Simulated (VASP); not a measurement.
Runs of VASP 6.6.1 on FeO. The structure is that of space group Fm-3m (No. 225), or close to it. The cells are those of the table. 

```csv
level,potentials or basis,cell,cutoff (eV),gap on the mesh (eV),pressure (GPa),moment (μB)
r2SCAN,"VASP PAW PBE potentials, release 64 (Fe, O)","a = 3.007 Å, angles 59.3°, 2 atoms",520,none,5.8,4.00
PBEsol,"VASP PAW PBE potentials, release 64 (Fe, O)","a = 3.007 Å, angles 59.3°, 2 atoms",520,none,(b),4.00
LDA,"VASP PAW LDA potentials, release 64 (Fe, O)","a = 3.007 Å, angles 59.3°, 2 atoms",520,none,-6.7,(a)
PBE,"VASP PAW PBE potentials, release 64 (Fe_sv, O_h)","a = 3.028 Å, angles 59.3°, 2 atoms",1340,none,6.1,4.00
LDA,"VASP PAW LDA potentials, release 64 (Fe, O)","a = 3.090 Å, angles 59.3°, 2 atoms",520,none,-19.2,4.00
```

Alike in all rows: task single point; spin collinear, ferromagnetic start; k mesh 11 × 11 × 11; smearing fermi-dirac 0.05 eV.

Task: Fill in the values left out.

Result: (a) 3.88; (b) 2.8.

Caveats: a cell with one magnetic atom can't hold antiferromagnetic order, which such compounds often take; semilocal functionals often make such compounds metallic where correlation or magnetic order opens a gap, which also shifts bond lengths; the cell stands under pressure (at least some runs); the PAW data sets were made with another functional, which shifts forces and pressure a little (at least some runs); the cell stands under tension (at least some runs).

A gap of «none» marks levels without a gap at the run's occupations.

The runs don't all hold the same shells in valence.

Wall times with 2 atoms in the input: PBEsol single point, 33 s; LDA single point (2 runs), 34 s each; r2SCAN single point, 2.9 min; PBE single point, 3 min. They ran on one MPI rank of Intel Xeon 6975P-C (Granite Rapids). Launch command: `mpirun -np 1 vasp_std > vasp.out`. The times give a sense of scale, and aren't a controlled comparison. The hosts were shared, so the times are rough.
